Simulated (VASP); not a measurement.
# Si7AsO16 (a cell with a defect) in VASP: electric field gradients with PBE

Aim: the electric field gradients of Si7AsO16 (a cell with a defect) with PBE.

Program: VASP 6.6.1. These are calculated values, not measurements. Logs are shortened: lines on timing, memory, paths and dates and some standing lists are left out, and cuts for length are marked.

## 1. The cell of the first run

The cell holds a defect, 24 atoms: a = 8.562 Å, b = 8.562 Å, c = 7.046 Å, α = 65.70°, β = 65.70°, γ = 48.59°.

## 2. Electric field gradients, PBE, collinear spin

Contents of INCAR:

```
PREC = Accurate
ENCUT = 520
EDIFF = 1E-8
ISMEAR = -1
SIGMA = 0.01
LREAL = Auto
LASPH = True
NELM = 150
ALGO = Normal
ISIF = 2
LWAVE = False
LCHARG = False
ISPIN = 2
MAGMOM = 1 0 0 0 0 0 0 0 0 0 0 0 0 0 0 0 0 0 0 0 0 0 0 0
LORBIT = 11
GGA = PE
LEFG = True
NBANDS = 86
KPAR = 4
```

Contents of KPOINTS:

```
regular mesh
0
Gamma
  3 3 3
```

Contents of POSCAR:

```
Si7AsO16
1.0
    0.0000000000      4.9820000000      6.9630000000
    4.9820000000      0.0000000000      6.9630000000
    4.9820000000      4.9820000000      0.0000000000
As Si O
1 7 16
Direct
    0.0000000000      0.0000000000      0.2989700000
    0.5000000000      0.5000000000      0.7989700000
    0.4239700000      0.8260300000      0.3750000000
    0.9239700000      0.3260300000      0.8750000000
    0.2500000000      0.2500000000      0.4510300000
    0.7500000000      0.7500000000      0.9510300000
    0.0760300000      0.6739700000      0.1250000000
    0.5760300000      0.1739700000      0.6250000000
    0.0208550000      0.1572750000      0.0826150000
    0.5208550000      0.6572750000      0.5826150000
    0.3857450000      0.0423850000      0.3541450000
    0.8857450000      0.5423850000      0.8541450000
    0.4072750000      0.2708550000      0.4892550000
    0.9072750000      0.7708550000      0.9892550000
    0.2923850000      0.6357450000      0.9677250000
    0.7923850000      0.1357450000      0.4677250000
    0.1142550000      0.4576150000      0.2822750000
    0.6142550000      0.9576150000      0.7822750000
    0.0927250000      0.2291450000      0.6673850000
    0.5927250000      0.7291450000      0.1673850000
    0.2076150000      0.8642550000      0.3958550000
    0.7076150000      0.3642550000      0.8958550000
    0.4791450000      0.3427250000      0.7607450000
    0.9791450000      0.8427250000      0.2607450000
```

Potentials or basis: VASP PAW PBE potentials, release 64 (As, Si, O).

Launch:

```sh
$ cat potpaw_PBE.64/As/POTCAR potpaw_PBE.64/Si/POTCAR potpaw_PBE.64/O/POTCAR > POTCAR
$ mpirun -np 4 vasp_std > vasp.out
```

OUTCAR:

```text
PREC = Accurate
   ENCUT = 520
   EDIFF = 1E-8
   ISMEAR = -1
   LREAL = Auto
   LASPH = True
   NELM = 150
   ISIF = 2
   ISPIN = 2
   LORBIT = 11
   GGA = PE

 ion  position               nearest neighbor table
   1  0.000  0.000  0.299-  24 1.60   9 1.60  21 1.61  16 1.61
   2  0.500  0.500  0.799-  23 1.60  10 1.60  22 1.61  15 1.61   3 3.08   4 3.08   7 3.08   8 3.08

   3  0.424  0.826  0.375-  11 1.60  21 1.60  20 1.61  10 1.61   5 3.08   6 3.08   2 3.08
   4  0.924  0.326  0.875-  12 1.60  22 1.60  19 1.61   9 1.61   5 3.08   6 3.08   2 3.08
   5  0.250  0.250  0.451-  13 1.60  19 1.60  11 1.61  17 1.61   3 3.08   4 3.08   7 3.08   8 3.08
[... 7 lines left out ...]
  11  0.386  0.042  0.354-   3 1.60   5 1.61
  12  0.886  0.542  0.854-   4 1.60   6 1.61
  13  0.407  0.271  0.489-   5 1.60   8 1.61
  14  0.907  0.771  0.989-   6 1.60   7 1.61
[... 8 lines left out ...]
  23  0.479  0.343  0.761-   2 1.60   8 1.61
  24  0.979  0.843  0.261-   1 1.60   7 1.61

  LATTYP: Found a body centered tetragonal cell.
 ALAT       =     7.0456119677
 C/A-ratio  =     1.9765493847

  Lattice vectors:

 A1 = (  -4.9820000000,   0.0000000000,   6.9630000000)
 A2 = (   4.9820000000,   0.0000000000,   6.9630000000)
 A3 = (   0.0000000000,   4.9820000000,  -6.9630000000)

Analysis of symmetry for initial positions (statically):
=====================================================================
 Subroutine PRICEL returns:
 Original cell was already a primitive cell.

 Routine SETGRP: Setting up the symmetry group for a
 body centered tetragonal supercell.

 Subroutine GETGRP returns: Found  2 space group operations
 (whereof  2 operations were pure point group operations)
 out of a pool of 16 trial point group operations.

The static configuration has the point symmetry C_2 .

Analysis of symmetry for dynamics (positions and initial velocities):
=====================================================================
 Subroutine PRICEL returns:
 Original cell was already a primitive cell.

 Routine SETGRP: Setting up the symmetry group for a
 body centered tetragonal supercell.

 Subroutine GETGRP returns: Found  2 space group operations
 (whereof  2 operations were pure point group operations)
 out of a pool of 16 trial point group operations.

The dynamic configuration has the point symmetry C_2 .

Analysis of structural, dynamic, and magnetic symmetry:
=====================================================================
 Subroutine PRICEL returns:
 Original cell was already a primitive cell.

 Routine SETGRP: Setting up the symmetry group for a
 body centered tetragonal supercell.

 Subroutine GETGRP returns: Found  2 space group operations
 (whereof  2 operations were pure point group operations)
 out of a pool of 16 trial point group operations.

The overall configuration has the point symmetry C_2 .

 Subroutine INISYM returns: Found  2 space group operations
 (whereof  2 operations are pure point group operations),
 and found     1 'primitive' translations

----------------------------------------------------------------------------------------

                                     Primitive cell

  volume of cell :     345.6478

  direct lattice vectors                    reciprocal lattice vectors
     0.000000000  4.982000000  6.963000000    -0.100361301  0.100361301  0.071808129
     4.982000000  0.000000000  6.963000000     0.100361301 -0.100361301  0.071808129
     4.982000000  4.982000000  0.000000000     0.100361301  0.100361301 -0.071808129

  length of vectors
     8.561757588  8.561757588  7.045611968     0.159063474  0.159063474  0.159063474

  position of ions in fractional coordinates (direct lattice)
     0.000000000  0.000000000  0.298970000
     0.500000000  0.500000000  0.798970000
     0.423970000  0.826030000  0.375000000
     0.923970000  0.326030000  0.875000000
     0.250000000  0.250000000  0.451030000
     0.750000000  0.750000000  0.951030000
[... 16 lines left out ...]
     0.479145000  0.342725000  0.760745000
     0.979145000  0.842725000  0.260745000

  ion indices of the primitive-cell ions
   primitive index   ion index
                 1           1
                 2           2
                 3           3
                 4           4
[... 96 lines left out ...]
     AMIX     =   0.40;   BMIX     =  1.00
     AMIX_MAG =   1.60;   BMIX_MAG =  1.00
  volume/ion in A,a.u.               =      14.40        97.19
  Fermi-wavevector in a.u.,A,eV,Ry     =   1.178673  2.227370 18.902177  1.389271
  Thomas-Fermi vector in A             =   2.314998
   LORBIT       =     11    0 simple, 1 ext, 2 COOP (PROOUT), +10 PAW based schemes
   GGA     = PE    functional components
   LHFCALC =     F    Hartree Fock is set to
   AEXX    =    0.0000 exact exchange contribution
   IVDW    =     0    specifies the selected vdW correction
   LEPSILON=     F    determine dielectric tensor
   LRPA    =     F    only Hartree local field effects (RPA)
 spin polarized calculation
  energy-cutoff  :      520.00
  volume of cell :      345.65
 maximum number of plane-waves:      9331
   NGX = 31   NGY = 31   NGZ = 27

 number of electron     129.0000016 magnetization       0.0842826

 Free energy of the ion-electron system (eV)
  ---------------------------------------------------
  ext. energy  EPLUGINS =         0.00000000
  ---------------------------------------------------
  free energy    TOTEN  =      -178.56517134 eV

  energy without entropy =     -178.56376931  energy(sigma->0) =     -178.56447032

 E-fermi :   6.1381     XC(G=0):  -8.4733

 val. band max:        6.1149962521   @ k =   0.3333   0.0000   0.3333
 cond. band min:       6.1446625674   @ k =   0.3333   0.0000   0.3333
 fundamental gap:      0.0296663152
 Fermi energy:         6.1380545044

 spin component 1

 k-point     1 :       0.0000    0.0000    0.0000
  band No.  band energies     occupation
      1     -20.8670      1.00000
      2     -19.0115      1.00000
      3     -18.9321      1.00000
      4     -18.8816      1.00000
      5     -18.8752      1.00000
      6     -18.3721      1.00000
[... 779 lines left out ...]
     75       9.6506      0.00000
     76       9.8168      0.00000
 Fermi energy:         6.1380545044

 spin component 2

 k-point     1 :       0.0000    0.0000    0.0000
  band No.  band energies     occupation
      1     -20.8498      1.00000
      2     -19.0096      1.00000
      3     -18.9219      1.00000
      4     -18.8715      1.00000
      5     -18.8652      1.00000
      6     -18.3711      1.00000
[... 779 lines left out ...]
     75       9.6563      0.00000
     76       9.8213      0.00000
 [bands above 76 left out]

------------------------ aborting loop because EDIFF is reached ----------------------------------------

  FORCE on cell =-STRESS in cart. coord.  units (eV):
  Direction    XX          YY          ZZ          XY          YZ          ZX
  --------------------------------------------------------------------------------------
  -------------------------------------------------------------------------------------
  Total       30.8433288     30.8433288     33.5722695      0.0494945      0.3576343     -0.3576350
  in kB      142.9677193    142.9677193    155.6171458      0.2294213      1.6577382     -1.6577414
  external PRESSURE =     147.1841948 kB  Pullay stress =       0.0000000 kB

 VOLUME and BASIS-vectors are now :
 -----------------------------------------------------------------------------
  energy-cutoff  :      520.00
  volume of cell :      345.65
      direct lattice vectors                 reciprocal lattice vectors
     0.000000000  4.982000000  6.963000000    -0.100361301  0.100361301  0.071808129
     4.982000000  0.000000000  6.963000000     0.100361301 -0.100361301  0.071808129
     4.982000000  4.982000000  0.000000000     0.100361301  0.100361301 -0.071808129

 POSITION                                       TOTAL-FORCE (eV/Angst)
 -----------------------------------------------------------------------------------
      1.48947      1.48947      0.00000         0.001063      0.001063      0.000000
      6.47147      6.47147      6.96300         0.098222      0.098222      0.000000
      5.98353      3.98047      8.70375        -0.361193      1.063278      1.041706
      5.98353      8.96247      8.70375        -0.292545     -1.137130      0.571670
      3.49253      3.49253      3.48150        -0.115662     -0.139784     -0.013764
      8.47453      8.47453     10.44450        -0.139784     -0.115662      0.013764
[... 16 lines left out ...]
      5.49749      6.17713      5.72268         0.086080     -0.072273     -0.406980
      5.49749      6.17713     12.68568        -2.719223     -1.090754     -4.997242
 -----------------------------------------------------------------------------------
    total drift:                               -0.017000     -0.017078      0.000001

  FREE ENERGIE OF THE ION-ELECTRON SYSTEM (eV)
  ---------------------------------------------------
  free  energy   TOTEN  =      -178.5651713401 eV

  energy  without entropy=     -178.5637693074  energy(sigma->0) =     -178.56447032

 Electric field gradients (V/A^2)
---------------------------------------------------------------------
 ion       V_xx      V_yy      V_zz      V_xy      V_xz      V_yz
---------------------------------------------------------------------
   1       0.620     0.621    -1.241    -0.551     5.045    -5.046
   2       0.751     0.751    -1.502    -0.254     1.148    -1.149
   3      -1.693     1.809    -0.116    -1.000     0.738     6.266
   4      -1.964     4.722    -2.758     1.005     1.093    -2.077
   5       0.798     0.515    -1.314     0.020    -1.573     1.836
   6       0.516     0.798    -1.314     0.020    -1.837     1.572
[... 16 lines left out ...]
  23      45.001   -47.135     2.134    16.976    55.375    12.976
  24      41.544   -59.740    18.196    22.872    79.016    20.511
---------------------------------------------------------------------

 Electric field gradients after diagonalization (V/A^2)
 (convention: |V_zz| > |V_xx| > |V_yy|)
----------------------------------------------------------------------
 ion       V_xx      V_yy      V_zz     asymmetry (V_yy - V_xx)/ V_zz
----------------------------------------------------------------------
   1       7.201     0.070    -7.271       0.981
   2       1.804     0.496    -2.300       0.568
   3      -5.846    -1.348     7.194       0.625
   4      -4.114    -1.215     5.329       0.544
   5       2.262     0.692    -2.954       0.532
   6       2.262     0.692    -2.954       0.532
[... 16 lines left out ...]
  23     -50.627   -35.730    86.357       0.173
  24     -65.157   -49.982   115.139       0.132
----------------------------------------------------------------------

           NMR quadrupolar parameters

 Cq : quadrupolar parameter    Cq=e*Q*V_zz/h
 eta: asymmetry parameters     (V_yy - V_xx)/ V_zz
 Q  : nuclear electric quadrupole moment in mb (millibarn)
----------------------------------------------------------------------
 ion       Cq(MHz)       eta       Q (mb)
----------------------------------------------------------------------
   1      -0.018       0.981       1.000
   2      -0.006       0.568       1.000
   3       0.017       0.625       1.000
   4       0.013       0.544       1.000
   5      -0.007       0.532       1.000
   6      -0.007       0.532       1.000
[... 16 lines left out ...]
  23       0.209       0.173       1.000
  24       0.278       0.132       1.000
----------------------------------------------------------------------

 total charge

# of ion       s       p       d       tot
------------------------------------------
    1        1.142   1.586   0.582   3.311
    2        0.651   1.018   0.000   1.669
    3        0.656   1.016   0.000   1.672
    4        0.656   1.016   0.000   1.672
    5        0.652   1.018   0.000   1.670
    6        0.652   1.018   0.000   1.670
[... 16 lines left out ...]
   23        1.555   3.708   0.000   5.263
   24        1.582   3.704   0.000   5.286
--------------------------------------------------
tot         30.702  68.034   0.582  99.318

 magnetization (x)

# of ion       s       p       d       tot
------------------------------------------
    1        0.013   0.001   0.000   0.014
    2        0.000   0.000   0.000   0.000
    3        0.001   0.001   0.000   0.002
    4        0.001   0.001   0.000   0.002
    5        0.000   0.000   0.000   0.000
    6        0.000   0.000   0.000   0.000
[... 16 lines left out ...]
   23        0.000   0.001   0.000   0.001
   24        0.003   0.003   0.000   0.006
--------------------------------------------------
tot          0.032   0.019   0.000   0.051
```

It took 9.3 min on 4 MPI ranks of Intel Xeon Platinum 8375C at 2.90GHz (Ice Lake), shared host; peak memory 0.9 GiB.

What came out:

```yaml
Free_energy: -178.5652 eV
Pressure: 14.7 GPa
Largest_force: 5.793 eV/Å
Net_moment: 0.08 μB per cell
Largest_electric_field_gradient_by_atom: As -7.3; Si -2.3, +7.2, +5.3, -3.0 (each value once); O +115.1, +86.4, +86.7, +87.4, +87.7, +115.9 (each value once) V/Å²
Valence_electrons_inside_the_program's_atomic_spheres: As 3.31; Si 1.67; O 5.29, 5.26 (each value once)
```

Forces in eV/Å, atoms in the order of the input:
```
As   0.001  0.001  0.000
Si   0.098  0.098  0.000
Si  -0.361  1.063  1.042
Si  -0.293 -1.137  0.572
Si  -0.116 -0.140 -0.014
Si  -0.140 -0.116  0.014
Si  -1.137 -0.293 -0.572
Si   1.063 -0.361 -1.042
O   -1.091 -2.719  4.997
O   -0.072  0.086  0.407
O   -0.205 -0.125  0.315
O   -0.130 -0.051  0.365
O    0.026 -0.017  0.533
O    0.124 -0.077  0.529
O    0.324  0.073  0.411
O    5.183 -0.447 -0.670
O   -0.051 -0.130 -0.365
O   -0.125 -0.205 -0.315
O   -0.077  0.124 -0.529
O   -0.017  0.026 -0.533
O   -0.447  5.183  0.670
O    0.073  0.324 -0.411
O    0.086 -0.072 -0.407
O   -2.719 -1.091 -4.997
```

Stress tensor (GPa, compression positive):
```
14.30  0.02 -0.17
 0.02 14.30  0.17
-0.17  0.17 15.56
```

Levels at points of the mesh, in eV from the Fermi level:
Spin up:
```tsv
k point	band 62	band 63	band 64	band 65	band 66	band 67	band 68	band 69
(0.00, 0.00, 0.00)	-6.31	-6.29	-6.05	-0.77	1.38	2.32	2.36	2.72
```
Spin down:
| k point | band 61 | band 62 | band 63 | band 64 | band 65 | band 66 | band 67 | band 68 |
| --- | --- | --- | --- | --- | --- | --- | --- | --- |
| (0.00, 0.00, 0.00) | -6.64 | -6.31 | -6.29 | -6.05 | -0.76 | 1.40 | 2.34 | 2.38 |

Electric field gradients, principal values (V/Å²):
| atom | least | middle | greatest (by size) |
| --- | --- | --- | --- |
| 1 As | 0.070 | 7.201 | -7.271 |
| 2 Si | 0.496 | 1.804 | -2.300 |
| 3 Si | -1.348 | -5.846 | 7.194 |
| 4 Si | -1.215 | -4.114 | 5.329 |
| 5 Si | 0.692 | 2.262 | -2.954 |
| 6 Si | 0.692 | 2.262 | -2.954 |
| 7 Si | -1.214 | -4.114 | 5.328 |
| 8 Si | -1.348 | -5.847 | 7.195 |
| 9 O | -49.978 | -65.155 | 115.133 |
| 10 O | -35.726 | -50.624 | 86.351 |
| 11 O | -37.120 | -49.585 | 86.704 |
| 12 O | -37.023 | -49.679 | 86.702 |
| 13 O | -38.079 | -49.317 | 87.396 |
| 14 O | -37.724 | -49.669 | 87.393 |
| 15 O | -37.496 | -50.204 | 87.700 |
| 16 O | -49.622 | -66.308 | 115.930 |
| 17 O | -37.017 | -49.681 | 86.699 |
| 18 O | -37.116 | -49.585 | 86.701 |
| 19 O | -37.720 | -49.667 | 87.387 |
| 20 O | -38.076 | -49.314 | 87.390 |
| 21 O | -49.627 | -66.306 | 115.933 |
| 22 O | -37.501 | -50.202 | 87.704 |
| 23 O | -35.730 | -50.627 | 86.357 |
| 24 O | -49.982 | -65.157 | 115.139 |

Caveat: without QUAD_EFG the Cq values of the log hold for a quadrupole moment of 1 mb, not for the nuclei.
